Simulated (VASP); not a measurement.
# ZrC (P6_3/mmc) in VASP: a series of runs

ZrC is run at these levels: PBEsol; tasks: relaxation of shape and atoms at fixed volume.

Program: VASP 6.6.1. These are calculated values, not measurements. Logs are shortened: lines on timing, memory, paths and dates and some standing lists are left out, and cuts for length are marked.

## Step 1: The cell of the first run

Symmetry: P6_3/mmc, No. 194, hexagonal system. The conventional cell has a = 3.372 Å, b = 3.372 Å, c = 5.262 Å, α = 90.00°, β = 90.00°, γ = 120.00°. Within 3.1 Å of Zr (site symmetry -6m2) lie 6 C at 2.35 Å. Within 3.1 Å of C (site symmetry -3m) lie 6 Zr at 2.35 Å and 2 C at 2.63 Å.

## Step 2: Relaxation of shape and atoms at fixed volume, PBEsol (12.96 Å³/atom)

Input file INCAR:

```
SYSTEM = ZrC
  ALGO = Normal
  EDIFF = 1E-6
  EDIFFG = -0.01
  ENCUT = 600
  GGA = PS
  IBRION = 2
  ISIF = 4
  ISMEAR = 0
  LASPH = .TRUE.
  LCHARG = .FALSE.
  LREAL = .FALSE.
  LWAVE = .FALSE.
  NELM = 100
  NSW = 60
  PREC = Accurate
  SIGMA = 0.05
```

Input file KPOINTS:

```
k-points
0
G
  10 10 6
  0 0 0
```

Input file POSCAR:

```
ZrC
1.0
    3.3724315892      0.0000000000      0.0000000000
   -1.6862157946      2.9206114288      0.0000000000
    0.0000000000      0.0000000000      5.2618832695
Zr C
2 2
Direct
    0.3333333333      0.6666666667      0.2500000000
    0.6666666667      0.3333333333      0.7500000000
    0.0000000000      0.0000000000      0.0000000000
    0.0000000000      0.0000000000      0.5000000000
```

Potentials or basis: VASP PAW PBE potentials, release 64 (Zr_sv, C).

On the command line:

```bash
cat potpaw_PBE.64/Zr_sv/POTCAR potpaw_PBE.64/C/POTCAR > POTCAR
mpirun -np 1 vasp_std > vasp.out
```

OUTCAR:

```text
SYSTEM = ZrC
   EDIFF = 1E-6
   EDIFFG = -0.01
   ENCUT = 600
   GGA = PS
   IBRION = 2
   ISIF = 4
   ISMEAR = 0
   LASPH = .TRUE.
   LREAL = .FALSE.
   NELM = 100
   NSW = 60
   PREC = Accurate

 ion  position               nearest neighbor table
   1  0.333  0.667  0.250-   3 2.35   4 2.35   3 2.35   4 2.35   3 2.35   4 2.35   2 3.27   2 3.27
                             2 3.27   2 3.27   2 3.27   2 3.27
   2  0.667  0.333  0.750-   3 2.35   4 2.35   3 2.35   4 2.35   3 2.35   4 2.35   1 3.27   1 3.27
                             1 3.27   1 3.27   1 3.27   1 3.27
   3  0.000  0.000  0.000-   1 2.35   2 2.35   2 2.35   1 2.35   2 2.35   1 2.35
   4  0.000  0.000  0.500-   1 2.35   2 2.35   2 2.35   1 2.35   2 2.35   1 2.35

  LATTYP: Found a hexagonal cell.
 ALAT       =     3.3724315892
 C/A-ratio  =     1.5602639017

  Lattice vectors:

 A1 = (   3.3724315892,   0.0000000000,   0.0000000000)
 A2 = (  -1.6862157946,   2.9206114288,   0.0000000000)
 A3 = (   0.0000000000,   0.0000000000,   5.2618832695)

Analysis of symmetry for initial positions (statically):
=====================================================================
 Subroutine PRICEL returns:
 Original cell was already a primitive cell.

 Routine SETGRP: Setting up the symmetry group for a
 hexagonal supercell.

 Subroutine GETGRP returns: Found 24 space group operations
 (whereof 12 operations were pure point group operations)
 out of a pool of 24 trial point group operations.

The static configuration has the point symmetry D_3d.
 The point group associated with its full space group is D_6h.

Analysis of symmetry for dynamics (positions and initial velocities):
=====================================================================
 Subroutine PRICEL returns:
 Original cell was already a primitive cell.

 Routine SETGRP: Setting up the symmetry group for a
 hexagonal supercell.

 Subroutine GETGRP returns: Found 24 space group operations
 (whereof 12 operations were pure point group operations)
 out of a pool of 24 trial point group operations.

The dynamic configuration has the point symmetry D_3d.
 The point group associated with its full space group is D_6h.

 Subroutine INISYM returns: Found 24 space group operations
 (whereof 12 operations are pure point group operations),
 and found     1 'primitive' translations

----------------------------------------------------------------------------------------

                                     Primitive cell

  volume of cell :      51.8272

  direct lattice vectors                    reciprocal lattice vectors
     3.372431589  0.000000000  0.000000000     0.296521953  0.171197029  0.000000000
    -1.686215795  2.920611429  0.000000000     0.000000000  0.342394058  0.000000000
     0.000000000  0.000000000  5.261883270     0.000000000  0.000000000  0.190046025

  length of vectors
     3.372431589  3.372431589  5.261883270     0.342394058  0.342394058  0.190046025

  position of ions in fractional coordinates (direct lattice)
     0.333333333  0.666666667  0.250000000
     0.666666667  0.333333333  0.750000000
     0.000000000  0.000000000  0.000000000
     0.000000000  0.000000000  0.500000000

  ion indices of the primitive-cell ions
   primitive index   ion index
                 1           1
                 2           2
                 3           3
                 4           4

----------------------------------------------------------------------------------------

 KPOINTS: k-points

Automatic generation of k-mesh.
 Grid dimensions read from file:
 generate k-points for:   10   10    6

 Generating k-lattice:

  Cartesian coordinates                     Fractional coordinates (reciprocal lattice)
     0.029652195  0.017119703  0.000000000     0.100000000  0.000000000  0.000000000
     0.000000000  0.034239406  0.000000000     0.000000000  0.100000000  0.000000000
     0.000000000  0.000000000  0.031674338     0.000000000  0.000000000  0.166666667

  Length of vectors
     0.034239406  0.034239406  0.031674338

  Shift w.r.t. Gamma in fractional coordinates (k-lattice)
     0.000000000  0.000000000  0.000000000

 Subroutine IBZKPT returns following result:
 ===========================================

 Found     56 irreducible k-points:

 Following reciprocal coordinates:
            Coordinates               Weight
  0.000000  0.000000  0.000000      1.000000
  0.100000 -0.000000  0.000000      6.000000
  0.200000 -0.000000  0.000000      6.000000
  0.300000 -0.000000  0.000000      6.000000
  0.400000  0.000000  0.000000      6.000000
  0.500000  0.000000  0.000000      3.000000
[... 16 lines left out ...]
  0.300000  0.100000  0.166667     24.000000
  0.400000  0.100000  0.166667     24.000000
 [... further k-points ...]
   k-points           NKPTS =     56   k-points in BZ     NKDIM =     56   number of bands    NBANDS=     20
   number of dos      NEDOS =    301   number of ions     NIONS =      4
   total plane-waves  NPLWV =  32928
   dimension x,y,z NGX =    28 NGY =   28 NGZ =   42
   dimension x,y,z NGXF=    56 NGYF=   56 NGZF=   84
   ions per type =               2   2
   NGX,Y,Z   is equivalent  to a cutoff of  13.80, 13.80, 13.27 a.u.
   NGXF,Y,Z  is equivalent  to a cutoff of  27.61, 27.61, 26.54 a.u.
 SYSTEM =  ZrC
   PREC   = accura    normal or accurate (medium, high low for compatibility)
   ISTART =      0    job   : 0-new  1-cont  2-samecut
   ICHARG =      2    charge: 1-file 2-atom 10-const
   ISPIN  =      1    spin polarized calculation?
   LNONCOLLINEAR =      F non collinear calculations
   LSORBIT =      F    spin-orbit coupling
   LASPH  =      T    aspherical Exc in radial PAW
   ENCUT  =  600.0 eV  44.10 Ry    6.64 a.u.   6.74  6.74 10.51*2*pi/ulx,y,z
   NELM   =    100;   NELMIN=  2; NELMDL= -5     # of ELM steps
   EDIFF  = 0.1E-05   stopping-criterion for ELM
   LREAL  =      F    real-space projection
   EDIFFG = -.1E-01   stopping-criterion for IOM
   NSW    =     60    number of steps for IOM
   IBRION =      2    ionic relax: 0-MD 1-quasi-New 2-CG
   NFREE  =      1    steps in history (QN), initial steepest desc. (CG)
   ISIF   =      4    stress and relaxation
   ISYM   =      2    0-nonsym 1-usesym 2-fastsym
   POTIM  = 0.5000    time-step for ionic-motion
   TEBEG  =    0.0;   TEEND  =   0.0 temperature during run
   PSTRESS=    0.0 pullay stress
   NELECT =      32.0000    total number of electrons
   NUPDOWN=      -1.0000    fix difference up-down
   EMIN   =  10.00;   EMAX   =-10.00  energy-range for DOS
   EFERMI =   0.00;   METHOD = LEGACY
   ISMEAR =     0;   SIGMA  =   0.05  broadening in eV -4-tet -1-fermi 0-gaus
   EFERMI_NEDOS =   21; number of points for ismear=-14 and -15
   IALGO  =     38    algorithm
   IMIX   =      4    mixing-type and parameters
     AMIX     =   0.40;   BMIX     =  1.00
     AMIX_MAG =   1.60;   BMIX_MAG =  1.00
  volume/ion in A,a.u.               =      12.96        87.44
  Fermi-wavevector in a.u.,A,eV,Ry     =   1.394030  2.634335 26.440468  1.943320
  Thomas-Fermi vector in A             =   2.517619
   LORBIT       =      0    0 simple, 1 ext, 2 COOP (PROOUT), +10 PAW based schemes
   GGA     = PS    functional components
   LHFCALC =     F    Hartree Fock is set to
   AEXX    =    0.0000 exact exchange contribution
   IVDW    =     0    specifies the selected vdW correction
   LEPSILON=     F    determine dielectric tensor
   LRPA    =     F    only Hartree local field effects (RPA)
 conjugate gradient relaxation of ions
 non-spin polarized calculation
 Gauss-broadening in eV      SIGMA  =   0.05
  energy-cutoff  :      600.00
  volume of cell :       51.83
 maximum number of plane-waves:      1749
 NGX is ok and might be reduce to    28

--------------------------------------- Ionic step        1  -------------------------------------------

 number of electron      32.0000001 magnetization

 Free energy of the ion-electron system (eV)
  ---------------------------------------------------
  ext. energy  EPLUGINS =         0.00000000
  ---------------------------------------------------
  free energy    TOTEN  =       -40.48787930 eV

  energy without entropy =      -40.48650548  energy(sigma->0) =      -40.48719239

------------------------ aborting loop because EDIFF is reached ----------------------------------------

  FORCE on cell =-STRESS in cart. coord.  units (eV):
  Direction    XX          YY          ZZ          XY          YZ          ZX
  --------------------------------------------------------------------------------------
  -------------------------------------------------------------------------------------
  Total       -1.3674126     -1.3674126     -1.2956756      0.0000000      0.0000000      0.0000000
  in kB      -42.2719246    -42.2719246    -40.0542620      0.0000000      0.0000000      0.0000000
  external PRESSURE =     -41.5327037 kB  Pullay stress =       0.0000000 kB

 VOLUME and BASIS-vectors are now :
 -----------------------------------------------------------------------------
  energy-cutoff  :      600.00
  volume of cell :       51.83
      direct lattice vectors                 reciprocal lattice vectors
     3.372431589  0.000000000  0.000000000     0.296521953  0.171197029  0.000000000
    -1.686215795  2.920611429  0.000000000     0.000000000  0.342394058  0.000000000
     0.000000000  0.000000000  5.261883270     0.000000000  0.000000000  0.190046025

 POSITION                                       TOTAL-FORCE (eV/Angst)
 -----------------------------------------------------------------------------------
     -0.00000      1.94707      1.31547        -0.000000      0.000000      0.000000
      1.68622      0.97354      3.94641         0.000000     -0.000000      0.000000
      0.00000      0.00000      0.00000        -0.000000      0.000000      0.000000
      0.00000      0.00000      2.63094        -0.000000      0.000000      0.000000
 -----------------------------------------------------------------------------------
    total drift:                               -0.000000      0.000000     -0.000000

  FREE ENERGIE OF THE ION-ELECTRON SYSTEM (eV)
  ---------------------------------------------------
  free  energy   TOTEN  =       -40.4878792966 eV

  energy  without entropy=      -40.4865054779  energy(sigma->0) =      -40.48719239

--------------------------------------- Ionic step        2  -------------------------------------------

 number of electron      32.0000001 magnetization

 Free energy of the ion-electron system (eV)
  ---------------------------------------------------
  ext. energy  EPLUGINS =         0.00000000
  ---------------------------------------------------
  free energy    TOTEN  =       -40.48790834 eV

  energy without entropy =      -40.48655188  energy(sigma->0) =      -40.48723011

 E-fermi :   9.9050     XC(G=0): -12.2875

 val. band max:        9.8903478539   @ k =   0.1000   0.1000   0.1667
 cond. band min:       9.9771984674   @ k =   0.0000   0.0000   0.1667
 fundamental gap:      0.0868506135
 Fermi energy:         9.9050072220

 k-point     1 :       0.0000    0.0000    0.0000
  band No.  band energies     occupation
      1     -38.3585      2.00000
      2     -38.2355      2.00000
      3     -16.9886      2.00000
      4     -16.2364      2.00000
      5     -16.2364      2.00000
      6     -16.1331      2.00000
[... 12 lines left out ...]
     19      11.4746      0.00000
     20      11.4746      0.00000

 k-point     2 :       0.1000   -0.0000    0.0000
  band No.  band energies     occupation
      1     -38.3503      2.00000
      2     -38.2325      2.00000
      3     -16.9582      2.00000
      4     -16.2991      2.00000
      5     -16.2603      2.00000
      6     -16.1906      2.00000
[... 498 lines left out ...]
 k-point    24 :       0.4000    0.1000    0.1667
  band No.  band energies     occupation
      1     -38.2556      2.00000
      2     -38.2204      2.00000
      3     -16.8881      2.00000
      4     -16.7016      2.00000
      5     -16.5201      2.00000
      6     -16.4228      2.00000
[... 12 lines left out ...]
     19      13.6596      0.00000
     20      14.2811      0.00000

 [... further k-points ...]

------------------------ aborting loop because EDIFF is reached ----------------------------------------

  FORCE on cell =-STRESS in cart. coord.  units (eV):
  Direction    XX          YY          ZZ          XY          YZ          ZX
  --------------------------------------------------------------------------------------
  -------------------------------------------------------------------------------------
  Total       -1.3507997     -1.3507997     -1.3214986      0.0000000      0.0000000      0.0000000
  in kB      -41.7583554    -41.7583554    -40.8525482      0.0000000      0.0000000      0.0000000
  external PRESSURE =     -41.4564196 kB  Pullay stress =       0.0000000 kB

 VOLUME and BASIS-vectors are now :
 -----------------------------------------------------------------------------
  energy-cutoff  :      600.00
  volume of cell :       51.83
      direct lattice vectors                 reciprocal lattice vectors
     3.371459265  0.000000000  0.000000000     0.296607469  0.171246402  0.000000000
    -1.685729633  2.919769372 -0.000000000     0.000000000  0.342492804  0.000000000
    -0.000000000  0.000000000  5.264918746     0.000000000  0.000000000  0.189936455

 POSITION                                       TOTAL-FORCE (eV/Angst)
 -----------------------------------------------------------------------------------
     -0.00000      1.94651      1.31623         0.000000      0.000000      0.000000
      1.68573      0.97326      3.94869        -0.000000      0.000000     -0.000000
      3.37146      0.00000      0.00000         0.000000      0.000000     -0.000000
      3.37146      0.00000      2.63246         0.000000      0.000000     -0.000000
 -----------------------------------------------------------------------------------
    total drift:                               -0.000000      0.000000     -0.000000

  FREE ENERGIE OF THE ION-ELECTRON SYSTEM (eV)
  ---------------------------------------------------
  free  energy   TOTEN  =       -40.4879083409 eV

  energy  without entropy=      -40.4865518762  energy(sigma->0) =      -40.48723011

 reached required accuracy - stopping structural energy minimisation
```

It took 46 s on 1 thread of Intel Xeon 8481C, shared host; peak memory 0.22 GiB.

Results:

* Free energy: -40.4879 eV
* Energy gained by relaxing: 0.0 meV/atom
* Ionic steps: 2
* Pressure after relaxing: -4.1 GPa
* Band gap on the k mesh: zero (bands 16 and 17 overlap by 0.93 eV)

Final structure:
```xyz
4
Lattice="3.3715 0.0000 0.0000 -1.6857 2.9198 0.0000 0.0000 0.0000 5.2649" Properties=species:S:1:pos:R:3 pbc="T T T"
Zr    0.0000    1.9465    1.3162
Zr    1.6857    0.9733    3.9487
C     3.3715    0.0000    0.0000
C     3.3715    0.0000    2.6325
```

Caveat: the PAW data sets were made with another functional, which shifts forces and pressure a little.

## Step 3: Relaxation of shape and atoms at fixed volume, PBEsol (13.21 Å³/atom)

This run uses another cell than the first one, of 13.21 Å³/atom.

Input file INCAR:

```
SYSTEM = ZrC
PREC = Accurate
ENCUT = 600
EDIFF = 1E-6
ISMEAR = 0
SIGMA = 0.05
LREAL = .False.
LASPH = .True.
NELM = 60
ALGO = Normal
ISIF = 4
LWAVE = .False.
LCHARG = .False.
GGA = PS
IBRION = 2
NSW = 60
EDIFFG = -0.01
```

Input file KPOINTS:

```
Automatic mesh
0
Gamma
  10 10 6
  0 0 0
```

Input file POSCAR:

```
ZrC
1.0
    3.3926060170      0.0000000000      0.0000000000
   -1.6963030085      2.9380829957      0.0000000000
    0.0000000000      0.0000000000      5.3014396051
Zr C
2 2
Direct
    0.3333333333      0.6666666667      0.2500000000
    0.6666666667      0.3333333333      0.7500000000
    0.0000000000      0.0000000000      0.0000000000
    0.0000000000      0.0000000000      0.5000000000
```

Potentials or basis: VASP PAW PBE potentials, release 64 (Zr_sv, C).

On the command line:

```bash
cat potpaw_PBE.64/Zr_sv/POTCAR potpaw_PBE.64/C/POTCAR > POTCAR
mpirun -np 1 vasp_std > vasp.out
```

Run time: 41 s. Hardware: 1 thread of Intel Xeon 8481C, shared host; peak memory 0.22 GiB.

Results (log left out):

- Free energy: -40.4495 eV
- Pressure after relaxing: -8.2 GPa
- Band gap on the k mesh: zero (bands 16 and 17 overlap by 0.90 eV)

Stress tensor (GPa, compression positive):
```
-8.23  0.00  0.00
 0.00 -8.23  0.00
 0.00  0.00 -8.05
```

Final structure:
```
Zr C
1.0
     3.39261    0.00000    0.00000
    -1.69630    2.93808    0.00000
     0.00000    0.00000    5.30144
Zr C
2 2
Direct
  0.33333 0.66667 0.25000
  0.66667 0.33333 0.75000
  0.00000 0.00000 0.00000
  0.00000 0.00000 0.50000
```

Levels at points of the mesh, in eV from the Fermi level:
| k point | band 14 | band 15 | band 16 | band 17 | band 18 | band 19 |
| --- | --- | --- | --- | --- | --- | --- |
| (0.00, 0.00, 0.00) | -1.18 | -1.18 | 0.81 | 1.13 | 1.13 | 1.54 |
| (0.50, 0.00, 0.00) | -2.95 | -1.60 | -0.87 | 1.38 | 3.98 | 4.11 |
| (0.00, 0.00, 0.50) | -2.51 | -2.51 | -2.51 | 3.27 | 3.27 | 3.28 |
| (0.50, 0.00, 0.50) | -2.83 | -2.20 | -2.20 | 1.33 | 1.33 | 3.92 |

Caveat: the PAW data sets were made with another functional, which shifts forces and pressure a little.

The gap in the log of VASP goes by the Fermi energy; the results here count the filled bands.